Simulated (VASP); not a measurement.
# Si31Ni (a cell with a defect) in VASP: single point with PBEsol

Aim: the single point of Si31Ni (a cell with a defect) with PBEsol.

Program: VASP 6.6.1. These are calculated values, not measurements. Logs are shortened: lines on timing, memory, paths and dates and some standing lists are left out, and cuts for length are marked.

### Step 1. The cell of the first run

The cell holds a defect, 32 atoms: a = 9.412 Å, b = 9.412 Å, c = 9.412 Å, α = 109.47°, β = 109.47°, γ = 109.47°.

### Step 2. Single point, PBEsol, collinear spin, ferromagnetic start

File INCAR:

```
  PREC = Accurate
  ENCUT = 520
  EDIFF = 1E-6
  ISMEAR = 0
  SIGMA = 0.02
  LREAL = Auto
  LASPH = T
  NELM = 150
  ALGO = Fast
  ISIF = 2
  LWAVE = F
  LCHARG = F
  ISPIN = 2
  MAGMOM = 2 0 0 0 0 0 0 0 0 0 0 0 0 0 0 0 0 0 0 0 0 0 0 0 0 0 0 0 0 0 0 0
  LORBIT = 11
  LMAXMIX = 4
  GGA = PS
  NBANDS = 93
  NELECT = 133.0
```

File KPOINTS:

```
Automatic mesh
0
Gamma
  3 3 3
```

File POSCAR:

```
Si31Ni
1.0
   -5.4338341610      5.4338341610      5.4338341610
    5.4338341610     -5.4338341610      5.4338341610
    5.4338341610      5.4338341610     -5.4338341610
Ni Si
1 31
Direct
    0.2500000000      0.5000000000      0.0000000000
    0.2500000000      0.7476294239      0.7503429922
    0.2500000000      0.0000000000      0.5000000000
    0.4976294239      0.2503429922      0.0000000000
    0.2500000000      0.2503429922      0.2476294239
    0.4976294239      0.5000000000      0.7503429922
    0.4996570078      0.7496570078      0.4972864317
    0.7500000000      0.0000000000      0.0000000000
    0.4996570078     -0.0027135683      0.2496570078
    0.7527135683      0.2523705761      0.7523705761
    0.7500000000      0.5000000000      0.5000000000
    0.0003429922      0.7476294239      0.0000000000
    0.7472864317      0.7496570078      0.2496570078
    0.0023705761      0.0027135683      0.7523705761
    0.0023705761      0.2523705761      0.5027135683
    0.0003429922      0.5000000000      0.2476294239
    0.0091683413      0.2591683413      0.7591683413
    0.0008732596      0.5000000000      0.4998970386
   -0.0009762209      0.7491267404      0.2491267404
    0.2500000000     -0.0001029614      0.7508732596
    0.0008732596     -0.0001029614      0.0000000000
    0.2500000000      0.2508732596      0.4998970386
    0.2500000000      0.5000000000      0.2408316587
    0.4991267404      0.7491267404      0.7490237791
    0.2500000000      0.7408316587      0.0000000000
    0.5009762209      0.0001029614      0.5001029614
    0.4991267404      0.2490237791      0.2491267404
    0.7498970386      0.5000000000      0.7508732596
    0.4908316587      0.5000000000      0.0000000000
    0.7501029614      0.7509762209      0.5001029614
    0.7501029614      0.0001029614      0.2509762209
    0.7498970386      0.2508732596      0.0000000000
```

Potentials or basis: VASP PAW PBE potentials, release 64 (Ni, Si).

On the command line:

```bash
$ cat potpaw_PBE.64/Ni/POTCAR potpaw_PBE.64/Si/POTCAR > POTCAR
$ mpirun -np 1 vasp_std > vasp.out
```

OUTCAR:

```text
PREC = Accurate
   ENCUT = 520
   EDIFF = 1E-6
   ISMEAR = 0
   LREAL = Auto
   LASPH = T
   NELM = 150
   ISIF = 2
   ISPIN = 2
   LORBIT = 11
   GGA = PS
   NELECT = 133.0

 ion  position               nearest neighbor table
   1  0.250  0.500  0.000-  17 2.27  23 2.27  25 2.27  29 2.27
   2  0.250  0.748  0.750-  24 2.34  18 2.34  25 2.37  20 2.37
   3  0.250  0.000  0.500-  26 2.36  19 2.36  22 2.36  20 2.36
   4  0.498  0.250  0.000-  27 2.34  20 2.34  29 2.37  32 2.37
   5  0.250  0.250  0.248-  27 2.34  21 2.34  23 2.37  22 2.37
   6  0.498  0.500  0.750-  24 2.34  22 2.34  29 2.37  28 2.37
[... 24 lines left out ...]
  31  0.750  0.000  0.251-   9 2.34  13 2.34   8 2.36  15 2.37
  32  0.750  0.251  0.000-  16 2.34  10 2.34   8 2.36   4 2.37

  LATTYP: Found a body centered cubic cell.
 ALAT       =    10.8676683220

  Lattice vectors:

 A1 = (  -5.4338341610,   5.4338341610,   5.4338341610)
 A2 = (   5.4338341610,  -5.4338341610,   5.4338341610)
 A3 = (   5.4338341610,   5.4338341610,  -5.4338341610)

Analysis of symmetry for initial positions (statically):
=====================================================================
 Subroutine PRICEL returns:
 Original cell was already a primitive cell.

 Routine SETGRP: Setting up the symmetry group for a
 body centered cubic supercell.

 Subroutine GETGRP returns: Found 24 space group operations
 (whereof  2 operations were pure point group operations)
 out of a pool of 48 trial point group operations.

The static configuration has the point symmetry C_1h.
 The point group associated with its full space group is T_d .

Analysis of symmetry for dynamics (positions and initial velocities):
=====================================================================
 Subroutine PRICEL returns:
 Original cell was already a primitive cell.

 Routine SETGRP: Setting up the symmetry group for a
 body centered cubic supercell.

 Subroutine GETGRP returns: Found 24 space group operations
 (whereof  2 operations were pure point group operations)
 out of a pool of 48 trial point group operations.

The dynamic configuration has the point symmetry C_1h.
 The point group associated with its full space group is T_d .

Analysis of structural, dynamic, and magnetic symmetry:
=====================================================================
 Subroutine PRICEL returns:
 Original cell was already a primitive cell.

 Routine SETGRP: Setting up the symmetry group for a
 body centered cubic supercell.

 Subroutine GETGRP returns: Found 24 space group operations
 (whereof  2 operations were pure point group operations)
 out of a pool of 48 trial point group operations.

The overall configuration has the point symmetry C_1h.
 The point group associated with its full space group is T_d .

 Subroutine INISYM returns: Found 24 space group operations
 (whereof  2 operations are pure point group operations),
 and found     1 'primitive' translations

----------------------------------------------------------------------------------------

                                     Primitive cell

  volume of cell :     641.7696

  direct lattice vectors                    reciprocal lattice vectors
    -5.433834161  5.433834161  5.433834161     0.000000000  0.092016058  0.092016058
     5.433834161 -5.433834161  5.433834161     0.092016058  0.000000000  0.092016058
     5.433834161  5.433834161 -5.433834161     0.092016058  0.092016058  0.000000000

  length of vectors
     9.411676847  9.411676847  9.411676847     0.130130357  0.130130357  0.130130357

  position of ions in fractional coordinates (direct lattice)
     0.250000000  0.500000000  0.000000000
     0.250000000  0.747629424  0.750342992
     0.250000000  0.000000000  0.500000000
     0.497629424  0.250342992  0.000000000
     0.250000000  0.250342992  0.247629424
     0.497629424  0.500000000  0.750342992
[... 24 lines left out ...]
     0.750102961  0.000102961  0.250976221
     0.749897039  0.250873260  0.000000000

  ion indices of the primitive-cell ions
[... 67 lines left out ...]
   number of dos      NEDOS =    301   number of ions     NIONS =     32
   total plane-waves  NPLWV = 343000
   dimension x,y,z NGX =    70 NGY =   70 NGZ =   70
   dimension x,y,z NGXF=   140 NGYF=  140 NGZF=  140
   ions per type =               1  31
   NGX,Y,Z   is equivalent  to a cutoff of  12.36, 12.36, 12.36 a.u.
   NGXF,Y,Z  is equivalent  to a cutoff of  24.73, 24.73, 24.73 a.u.
 SYSTEM =  unknown system
   PREC   = accura    normal or accurate (medium, high low for compatibility)
   ISTART =      0    job   : 0-new  1-cont  2-samecut
   ICHARG =      2    charge: 1-file 2-atom 10-const
   ISPIN  =      2    spin polarized calculation?
   LNONCOLLINEAR =      F non collinear calculations
   LSORBIT =      F    spin-orbit coupling
   LASPH  =      T    aspherical Exc in radial PAW
   ENCUT  =  520.0 eV  38.22 Ry    6.18 a.u.  17.50 17.50 17.50*2*pi/ulx,y,z
   NELM   =    150;   NELMIN=  2; NELMDL= -5     # of ELM steps
   EDIFF  = 0.1E-05   stopping-criterion for ELM
   LREAL  =      T    real-space projection
   EDIFFG = 0.1E-04   stopping-criterion for IOM
   NSW    =      0    number of steps for IOM
   IBRION =     -1    ionic relax: 0-MD 1-quasi-New 2-CG
   NFREE  =      0    steps in history (QN), initial steepest desc. (CG)
   ISIF   =      2    stress and relaxation
   ISYM   =      2    0-nonsym 1-usesym 2-fastsym
   POTIM  = 0.5000    time-step for ionic-motion
   TEBEG  =    0.0;   TEEND  =   0.0 temperature during run
   PSTRESS=    0.0 pullay stress
   NELECT =     133.0000    total number of electrons
   NUPDOWN=      -1.0000    fix difference up-down
   EMIN   =  10.00;   EMAX   =-10.00  energy-range for DOS
   EFERMI =   0.00;   METHOD = LEGACY
   ISMEAR =     0;   SIGMA  =   0.02  broadening in eV -4-tet -1-fermi 0-gaus
   EFERMI_NEDOS =   21; number of points for ismear=-14 and -15
   IALGO  =     68    algorithm
   IMIX   =      4    mixing-type and parameters
     AMIX     =   0.40;   BMIX     =  1.00
     AMIX_MAG =   1.60;   BMIX_MAG =  1.00
  volume/ion in A,a.u.               =      20.06       135.34
  Fermi-wavevector in a.u.,A,eV,Ry     =   0.968796  1.830759 12.769961  0.938566
  Thomas-Fermi vector in A             =   2.098795
   LORBIT       =     11    0 simple, 1 ext, 2 COOP (PROOUT), +10 PAW based schemes
   GGA     = PS    functional components
   LHFCALC =     F    Hartree Fock is set to
   AEXX    =    0.0000 exact exchange contribution
   IVDW    =     0    specifies the selected vdW correction
   LEPSILON=     F    determine dielectric tensor
   LRPA    =     F    only Hartree local field effects (RPA)
 spin polarized calculation
 RMM-DIIS sequential band-by-band and
 Gauss-broadening in eV      SIGMA  =   0.02
  energy-cutoff  :      520.00
  volume of cell :      641.77
 maximum number of plane-waves:     17357
 NGX is ok and might be reduce to    70

 number of electron     132.9999984 magnetization       0.3315453

 Free energy of the ion-electron system (eV)
  ---------------------------------------------------
  ext. energy  EPLUGINS =         0.00000000
  ---------------------------------------------------
  free energy    TOTEN  =      -188.30030307 eV

  energy without entropy =     -188.29824999  energy(sigma->0) =     -188.29927653

 E-fermi :   5.5126     XC(G=0):  -9.5437

 val. band max:        5.4726356215   @ k =   0.3333   0.0000   0.0000
 cond. band min:       5.5220755072   @ k =   0.3333   0.0000   0.0000
 fundamental gap:      0.0494398857
 Fermi energy:         5.5126405011

 spin component 1

 k-point     1 :       0.0000    0.0000    0.0000
  band No.  band energies     occupation
      1      -6.1962      1.00000
      2      -4.2411      1.00000
      3      -4.2411      1.00000
      4      -4.2411      1.00000
      5      -4.2060      1.00000
      6      -4.2060      1.00000
[... 313 lines left out ...]
     77       7.7991      0.00000
     78       7.7991      0.00000
 Fermi energy:         5.5126405011

 spin component 2

 k-point     1 :       0.0000    0.0000    0.0000
  band No.  band energies     occupation
      1      -6.1899      1.00000
      2      -4.2383      1.00000
      3      -4.2383      1.00000
      4      -4.2383      1.00000
      5      -4.2025      1.00000
      6      -4.2025      1.00000
[... 313 lines left out ...]
     77       7.8080      0.00000
     78       7.8080      0.00000
 [bands above 78 left out]

------------------------ aborting loop because EDIFF is reached ----------------------------------------

  FORCE on cell =-STRESS in cart. coord.  units (eV):
  Direction    XX          YY          ZZ          XY          YZ          ZX
  --------------------------------------------------------------------------------------
  -------------------------------------------------------------------------------------
  Total      -13.3395578    -13.3395578    -13.3395578     -0.0000000     -0.0000000     -0.0000000
  in kB      -33.3021970    -33.3021970    -33.3021970     -0.0000000     -0.0000000     -0.0000000
  external PRESSURE =     -33.3021970 kB  Pullay stress =       0.0000000 kB

 VOLUME and BASIS-vectors are now :
 -----------------------------------------------------------------------------
  energy-cutoff  :      520.00
  volume of cell :      641.77
      direct lattice vectors                 reciprocal lattice vectors
    -5.433834161  5.433834161  5.433834161     0.000000000  0.092016058  0.092016058
     5.433834161 -5.433834161  5.433834161     0.092016058  0.000000000  0.092016058
     5.433834161  5.433834161 -5.433834161     0.092016058  0.092016058  0.000000000

 POSITION                                       TOTAL-FORCE (eV/Angst)
 -----------------------------------------------------------------------------------
      1.35846     -1.35846      4.07538        -0.000000      0.000000     -0.000000
      6.78128      1.37320      1.34371         0.007820      0.007121     -0.007121
      1.35846      4.07538     -1.35846        -0.000000      0.000000     -0.000000
     -1.34371      1.34371      4.06436         0.007121     -0.007121      0.007820
      1.34744      1.34371      1.37320         0.007820     -0.007121      0.007121
      4.09012      4.06436      1.34371         0.007121      0.007820     -0.007121
[... 24 lines left out ...]
     -2.71161      5.43914      2.71273        -0.001936     -0.001936      0.009197
     -2.71161      2.71161      5.43802        -0.001936      0.001936     -0.009197
 -----------------------------------------------------------------------------------
    total drift:                               -0.000002     -0.000002      0.000000

  FREE ENERGIE OF THE ION-ELECTRON SYSTEM (eV)
  ---------------------------------------------------
  free  energy   TOTEN  =      -188.3003030705 eV

  energy  without entropy=     -188.2982499869  energy(sigma->0) =     -188.29927653

 total charge

# of ion       s       p       d       tot
------------------------------------------
    1        0.574   0.417   8.408   9.399
    2        0.756   0.917   0.000   1.673
    3        0.756   0.916   0.000   1.672
    4        0.756   0.917   0.000   1.673
    5        0.756   0.917   0.000   1.673
    6        0.756   0.917   0.000   1.673
[... 24 lines left out ...]
   31        0.755   0.921   0.000   1.677
   32        0.755   0.921   0.000   1.677
--------------------------------------------------
tot         24.071  28.712   8.408  61.191

 magnetization (x)

# of ion       s       p       d       tot
------------------------------------------
    1        0.001   0.024   0.071   0.095
    2        0.000   0.001   0.000   0.001
    3        0.000   0.001   0.000   0.002
    4        0.000   0.001   0.000   0.001
    5        0.000   0.001   0.000   0.001
    6        0.000   0.001   0.000   0.001
[... 24 lines left out ...]
   31        0.000   0.001   0.000   0.001
   32        0.000   0.001   0.000   0.001
--------------------------------------------------
tot          0.020   0.083   0.071   0.173
```

It took 30 min on 1 thread of AMD EPYC 9755, shared host; peak memory 1 GiB.

Results:

```yaml
Free_energy: -188.3003 eV
Largest_force: 0.027 eV/Å
Net_moment: 0.33 μB per cell
Site_moments: Ni +0.10; Si +0.00, +0.01 (each value once) μB
Valence_electrons_inside_the_program's_atomic_spheres: Ni 9.40; Si 1.67, 1.64, 1.68 (each value once)
```

Forces on the atoms (eV/Å):
```
Ni   0.000  0.000  0.000
Si   0.008  0.007 -0.007
Si   0.000  0.000  0.000
Si   0.007 -0.007  0.008
Si   0.008 -0.007  0.007
Si   0.007  0.008 -0.007
Si  -0.007 -0.007 -0.008
Si   0.000  0.000  0.000
Si  -0.007 -0.008 -0.007
Si  -0.008  0.007  0.007
Si   0.000  0.000  0.000
Si  -0.007  0.007  0.008
Si  -0.008 -0.007 -0.007
Si   0.007 -0.008  0.007
Si   0.007  0.007 -0.008
Si  -0.007  0.008  0.007
Si  -0.015 -0.015 -0.015
Si   0.002 -0.009 -0.002
Si   0.009  0.002  0.002
Si  -0.009 -0.002  0.002
Si   0.002 -0.002 -0.009
Si  -0.009  0.002 -0.002
Si   0.015  0.015 -0.015
Si   0.002  0.002  0.009
Si   0.015 -0.015  0.015
Si   0.009 -0.002 -0.002
Si   0.002  0.009  0.002
Si  -0.002 -0.009  0.002
Si  -0.015  0.015  0.015
Si  -0.002  0.009 -0.002
Si  -0.002 -0.002  0.009
Si  -0.002  0.002 -0.009
```

Caveat: the cell carries a net charge on a neutralising background, which shifts energy and pressure; the cell is charged against a uniform background, so pressure and absolute levels hang on convention; the PAW data sets were made with another functional, which shifts forces and pressure a little.
